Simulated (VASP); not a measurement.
# Be2CdSe3 (I-4m2) in VASP: single point with PBE

Aim: the single point of Be2CdSe3 with PBE.

All numbers are computed with VASP 6.6.1; they aren't measurements. Logs are shortened: lines on timing, memory, paths and dates and some standing lists are left out, and cuts for length are marked.

## 1. The cell of the first run

It takes space group I-4m2 (No. 119, tetragonal). Conventional cell: a = 3.848 Å, b = 3.848 Å, c = 17.009 Å, α = 90.00°, β = 90.00°, γ = 90.00°. Within 3.0 Å of Be (site symmetry 2mm) lie 4 Se at 2.27 to 2.29 Å. Within 3.5 Å of Cd (site symmetry -4m2) lie 4 Se at 2.64 Å. Within 3.0 Å of Se (site symmetry -4m2) lie 4 Be at 2.29 Å. Within 3.0 Å of Se (site symmetry 2mm) lie 2 Be at 2.27 Å and 2 Cd at 2.64 Å.

## 2. Single point, PBE

The input, INCAR:

```
PREC     = Accurate       # precision mode
ENCUT    = 600            # plane-wave cutoff, eV
EDIFF    = 1E-6           # SCF threshold, eV
ISMEAR   = 0              # smearing method
SIGMA    = 0.15           # smearing width, eV
LREAL    = F              # projectors in reciprocal space
LASPH    = T              # aspherical terms in the spheres
NELM     = 120            # most SCF steps
ALGO     = Normal         # electronic algorithm
ISIF     = 2              # what is computed and relaxed
LWAVE    = F              # write WAVECAR
LCHARG   = F              # write CHGCAR
GGA      = PE             # functional
NBANDS   = 26             # bands
GGA_COMPAT= F
```

The input, KPOINTS:

```
Automatic mesh
0
Gamma
  4 4 4
```

The input, POSCAR:

```
Be2CdSe3
1.0
   -1.9239076614      1.9239076614      8.5046651063
    1.9239076614     -1.9239076614      8.5046651063
    1.9239076614      1.9239076614     -8.5046651063
Be Cd Se
2 1 3
Direct
    0.3233982370      0.3233982370      0.0000000000
    0.6766017630      0.6766017630      0.0000000000
    0.0000000000      0.0000000000      0.0000000000
    0.2500000000      0.7500000000      0.5000000000
    0.6061741040      0.1061741040      0.5000000000
    0.8938258960      0.3938258960      0.5000000000
```

Potentials or basis: VASP PAW PBE potentials, release 64 (Be, Cd, Se).

Started as:

```bash
$ cat potpaw_PBE.64/Be/POTCAR potpaw_PBE.64/Cd/POTCAR potpaw_PBE.64/Se/POTCAR > POTCAR
$ mpirun -np 1 vasp_std > vasp.out
```

OUTCAR:

```text
PREC = Accurate
   ENCUT = 600
   EDIFF = 1E-6
   ISMEAR = 0
   LREAL = F
   LASPH = T
   NELM = 120
   ISIF = 2
   GGA = PE

 ion  position               nearest neighbor table
   1  0.323  0.323  0.000-   6 2.27   6 2.27   4 2.29   4 2.29
   2  0.677  0.677  0.000-   5 2.27   5 2.27   4 2.29   4 2.29
   3  0.000  0.000  0.000-   5 2.64   6 2.64   5 2.64   6 2.64
   4  0.250  0.750  0.500-   1 2.29   2 2.29   1 2.29   2 2.29
   5  0.606  0.106  0.500-   2 2.27   2 2.27   3 2.64   3 2.64
   6  0.894  0.394  0.500-   1 2.27   1 2.27   3 2.64   3 2.64

  LATTYP: Found a body centered tetragonal cell.
 ALAT       =     3.8478153228
 C/A-ratio  =     4.4205162633

  Lattice vectors:

 A1 = (  -1.9239076614,   1.9239076614,   8.5046651063)
 A2 = (   1.9239076614,  -1.9239076614,   8.5046651063)
 A3 = (   1.9239076614,   1.9239076614,  -8.5046651063)

Analysis of symmetry for initial positions (statically):
=====================================================================
 Subroutine PRICEL returns:
 Original cell was already a primitive cell.

 Routine SETGRP: Setting up the symmetry group for a
 body centered tetragonal supercell.

 Subroutine GETGRP returns: Found  8 space group operations
 (whereof  8 operations were pure point group operations)
 out of a pool of 16 trial point group operations.

The static configuration has the point symmetry D_2d.

Analysis of symmetry for dynamics (positions and initial velocities):
=====================================================================
 Subroutine PRICEL returns:
 Original cell was already a primitive cell.

 Routine SETGRP: Setting up the symmetry group for a
 body centered tetragonal supercell.

 Subroutine GETGRP returns: Found  8 space group operations
 (whereof  8 operations were pure point group operations)
 out of a pool of 16 trial point group operations.

The dynamic configuration has the point symmetry D_2d.

 Subroutine INISYM returns: Found  8 space group operations
 (whereof  8 operations are pure point group operations),
 and found     1 'primitive' translations

----------------------------------------------------------------------------------------

                                     Primitive cell

  volume of cell :     125.9174

  direct lattice vectors                    reciprocal lattice vectors
    -1.923907661  1.923907661  8.504665106     0.000000000  0.259887733  0.058791263
     1.923907661 -1.923907661  8.504665106     0.259887733  0.000000000  0.058791263
     1.923907661  1.923907661 -8.504665106     0.259887733  0.259887733  0.000000000

  length of vectors
     8.929287203  8.929287203  8.929287203     0.266454586  0.266454586  0.367536756

  position of ions in fractional coordinates (direct lattice)
     0.323398237  0.323398237  0.000000000
     0.676601763  0.676601763  0.000000000
     0.000000000  0.000000000  0.000000000
     0.250000000  0.750000000  0.500000000
     0.606174104  0.106174104  0.500000000
     0.893825896  0.393825896  0.500000000

  ion indices of the primitive-cell ions
   primitive index   ion index
                 1           1
                 2           2
                 3           3
                 4           4
                 5           5
                 6           6

----------------------------------------------------------------------------------------

 KPOINTS: Automatic mesh

Automatic generation of k-mesh.
 Grid dimensions read from file:
 generate k-points for:    4    4    4

 Generating k-lattice:

  Cartesian coordinates                     Fractional coordinates (reciprocal lattice)
     0.000000000  0.064971933  0.014697816     0.250000000  0.000000000 -0.000000000
     0.064971933  0.000000000  0.014697816     0.000000000  0.250000000 -0.000000000
     0.064971933  0.064971933  0.000000000     0.000000000  0.000000000  0.250000000

  Length of vectors
     0.066613646  0.066613646  0.091884189

  Shift w.r.t. Gamma in fractional coordinates (k-lattice)
     0.000000000  0.000000000  0.000000000

 Subroutine IBZKPT returns following result:
 ===========================================

 Found     13 irreducible k-points:

 Following reciprocal coordinates:
            Coordinates               Weight
  0.000000  0.000000  0.000000      1.000000
  0.250000 -0.000000  0.000000      8.000000
  0.500000 -0.000000  0.000000      4.000000
  0.250000  0.250000  0.000000      8.000000
  0.500000  0.250000  0.000000     16.000000
 -0.250000  0.250000  0.000000      4.000000
  0.500000  0.500000  0.000000      2.000000
  0.250000  0.250000  0.250000      2.000000
 -0.250000  0.250000  0.250000      4.000000
  0.500000  0.500000  0.250000      4.000000
 -0.250000  0.500000  0.250000      8.000000
 -0.250000 -0.250000  0.250000      2.000000
  0.500000  0.500000  0.500000      1.000000
   k-points           NKPTS =     13   k-points in BZ     NKDIM =     13   number of bands    NBANDS=     26
   number of dos      NEDOS =    301   number of ions     NIONS =      6
   total plane-waves  NPLWV = 373248
   dimension x,y,z NGX =    72 NGY =   72 NGZ =   72
   dimension x,y,z NGXF=   144 NGYF=  144 NGZF=  144
   ions per type =               2   1   3
   NGX,Y,Z   is equivalent  to a cutoff of  13.40, 13.40, 13.40 a.u.
   NGXF,Y,Z  is equivalent  to a cutoff of  26.81, 26.81, 26.81 a.u.
 SYSTEM =  unknown system
   PREC   = accura    normal or accurate (medium, high low for compatibility)
   ISTART =      0    job   : 0-new  1-cont  2-samecut
   ICHARG =      2    charge: 1-file 2-atom 10-const
   ISPIN  =      1    spin polarized calculation?
   LNONCOLLINEAR =      F non collinear calculations
   LSORBIT =      F    spin-orbit coupling
   LASPH  =      T    aspherical Exc in radial PAW
   ENCUT  =  600.0 eV  44.10 Ry    6.64 a.u.  17.83 17.83 17.83*2*pi/ulx,y,z
   NELM   =    120;   NELMIN=  2; NELMDL= -5     # of ELM steps
   EDIFF  = 0.1E-05   stopping-criterion for ELM
   LREAL  =      F    real-space projection
   EDIFFG = 0.1E-04   stopping-criterion for IOM
   NSW    =      0    number of steps for IOM
   IBRION =     -1    ionic relax: 0-MD 1-quasi-New 2-CG
   NFREE  =      0    steps in history (QN), initial steepest desc. (CG)
   ISIF   =      2    stress and relaxation
   ISYM   =      2    0-nonsym 1-usesym 2-fastsym
   POTIM  = 0.5000    time-step for ionic-motion
   TEBEG  =    0.0;   TEEND  =   0.0 temperature during run
   PSTRESS=    0.0 pullay stress
   NELECT =      34.0000    total number of electrons
   NUPDOWN=      -1.0000    fix difference up-down
   EMIN   =  10.00;   EMAX   =-10.00  energy-range for DOS
   EFERMI =   0.00;   METHOD = LEGACY
   ISMEAR =     0;   SIGMA  =   0.15  broadening in eV -4-tet -1-fermi 0-gaus
   EFERMI_NEDOS =   21; number of points for ismear=-14 and -15
   IALGO  =     38    algorithm
   IMIX   =      4    mixing-type and parameters
     AMIX     =   0.40;   BMIX     =  1.00
     AMIX_MAG =   1.60;   BMIX_MAG =  1.00
  volume/ion in A,a.u.               =      20.99       141.62
  Fermi-wavevector in a.u.,A,eV,Ry     =   1.058131  1.999577 15.233630  1.119640
  Thomas-Fermi vector in A             =   2.193429
   LORBIT       =      0    0 simple, 1 ext, 2 COOP (PROOUT), +10 PAW based schemes
   GGA     = PE    functional components
   LHFCALC =     F    Hartree Fock is set to
   AEXX    =    0.0000 exact exchange contribution
   IVDW    =     0    specifies the selected vdW correction
   LEPSILON=     F    determine dielectric tensor
   LRPA    =     F    only Hartree local field effects (RPA)
 non-spin polarized calculation
 Gauss-broadening in eV      SIGMA  =   0.15
  energy-cutoff  :      600.00
  volume of cell :      125.92
 maximum number of plane-waves:      4242
   NGX = 35   NGY = 35   NGZ = 35

 number of electron      34.0000002 magnetization

 Free energy of the ion-electron system (eV)
  ---------------------------------------------------
  ext. energy  EPLUGINS =         0.00000000
  ---------------------------------------------------
  free energy    TOTEN  =       -22.74965165 eV

  energy without entropy =      -22.74965165  energy(sigma->0) =      -22.74965165

 E-fermi :   3.1429     XC(G=0):  -9.1850

 val. band max:        2.4401952907   @ k =   0.0000   0.0000   0.0000
 cond. band min:       4.3370224469   @ k =   0.0000   0.0000   0.0000
 fundamental gap:      1.8968271562
 Fermi energy:         3.1429286301

 k-point     1 :       0.0000    0.0000    0.0000
  band No.  band energies     occupation
      1     -11.0227      2.00000
      2     -10.2787      2.00000
      3      -9.7932      2.00000
      4      -5.7039      2.00000
      5      -5.6185      2.00000
      6      -5.6185      2.00000
[... 18 lines left out ...]
     25       7.9765      0.00000
     26      10.3631      0.00000

 k-point     2 :       0.2500   -0.0000    0.0000
  band No.  band energies     occupation
      1     -10.7114      2.00000
      2     -10.1749      2.00000
      3      -9.7641      2.00000
      4      -5.6763      2.00000
      5      -5.6052      2.00000
      6      -5.5331      2.00000
[... 18 lines left out ...]
     25       9.0740      0.00000
     26       9.4460      0.00000

 k-point     3 :       0.5000   -0.0000    0.0000
  band No.  band energies     occupation
      1     -10.1152      2.00000
      2     -10.0422      2.00000
      3     -10.0282      2.00000
      4      -5.6577      2.00000
      5      -5.5916      2.00000
      6      -5.4723      2.00000
[... 253 lines left out ...]
 k-point    12 :      -0.2500   -0.2500    0.2500
  band No.  band energies     occupation
      1     -10.9823      2.00000
      2     -10.3967      2.00000
      3      -9.7106      2.00000
      4      -5.6849      2.00000
      5      -5.6183      2.00000
      6      -5.6183      2.00000
[... 18 lines left out ...]
     25       8.0180      0.00000
     26      10.1196      0.00000

 k-point    13 :       0.5000    0.5000    0.5000
  band No.  band energies     occupation
      1     -10.9288      2.00000
      2     -10.5087      2.00000
      3      -9.6472      2.00000
      4      -5.6650      2.00000
      5      -5.6180      2.00000
      6      -5.6180      2.00000
[... 18 lines left out ...]
     25       8.5253      0.00000
     26       9.3574      0.00000

------------------------ aborting loop because EDIFF is reached ----------------------------------------

  FORCE on cell =-STRESS in cart. coord.  units (eV):
  Direction    XX          YY          ZZ          XY          YZ          ZX
  --------------------------------------------------------------------------------------
  -------------------------------------------------------------------------------------
  Total        0.0978187      0.0978187      0.1686387      0.0000000     -0.0000000      0.0000000
  in kB        1.2446483      1.2446483      2.1457650      0.0000000     -0.0000000      0.0000000
  external PRESSURE =       1.5450205 kB  Pullay stress =       0.0000000 kB

 VOLUME and BASIS-vectors are now :
 -----------------------------------------------------------------------------
  energy-cutoff  :      600.00
  volume of cell :      125.92
      direct lattice vectors                 reciprocal lattice vectors
    -1.923907661  1.923907661  8.504665106     0.000000000  0.259887733  0.058791263
     1.923907661 -1.923907661  8.504665106     0.259887733  0.000000000  0.058791263
     1.923907661  1.923907661 -8.504665106     0.259887733  0.259887733  0.000000000

 POSITION                                       TOTAL-FORCE (eV/Angst)
 -----------------------------------------------------------------------------------
      0.00000      0.00000      5.50079         0.000000     -0.000000     -0.032297
      0.00000      0.00000     11.50854         0.000000     -0.000000      0.032297
      0.00000      0.00000      0.00000        -0.000000      0.000000      0.000000
      1.92391     -0.00000      4.25233        -0.000000      0.000000      0.000000
      0.00000      1.92391      1.80595        -0.000000      0.000000     -0.016240
      0.00000      1.92391      6.69871        -0.000000      0.000000      0.016240
 -----------------------------------------------------------------------------------
    total drift:                                0.000000     -0.000000      0.000000

  FREE ENERGIE OF THE ION-ELECTRON SYSTEM (eV)
  ---------------------------------------------------
  free  energy   TOTEN  =       -22.7496516489 eV

  energy  without entropy=      -22.7496516489  energy(sigma->0) =      -22.74965165
```

Run time: 3.9 min. Hardware: 1 thread of Intel Xeon 8481C, shared host; peak memory 0.7 GiB.

What came out:

* Free energy: -22.7497 eV
* Pressure: 0.2 GPa
* Largest force: 0.032 eV/Å
* Band gap on the k mesh: 1.90 eV

Forces in eV/Å, atoms in the order of the input:
```
Be   0.000  0.000 -0.032
Be   0.000  0.000  0.032
Cd   0.000  0.000  0.000
Se   0.000  0.000  0.000
Se   0.000  0.000 -0.016
Se   0.000  0.000  0.016
```

Stress tensor (GPa, compression positive):
```
0.12 0.00 0.00
0.00 0.12 0.00
0.00 0.00 0.21
```

Levels at points of the mesh, in eV from the valence-band top:
| k point | band 14 | band 15 | band 16 | band 17 | band 18 | band 19 | band 20 | band 21 |
| --- | --- | --- | --- | --- | --- | --- | --- | --- |
| (0.00, 0.00, 0.00) | -1.79 | -0.59 | 0.00 | 0.00 | 1.90 | 2.66 | 3.48 | 4.04 |
| (0.50, 0.00, 0.00) | -1.71 | -1.65 | -1.14 | -0.30 | 2.73 | 3.82 | 4.06 | 4.71 |
| (0.50, 0.50, 0.00) | -2.92 | -2.79 | -2.35 | -2.34 | 2.60 | 3.17 | 4.05 | 4.33 |
| (0.50, 0.50, 0.50) | -1.43 | -1.43 | -0.33 | -0.33 | 2.59 | 3.27 | 3.72 | 4.05 |
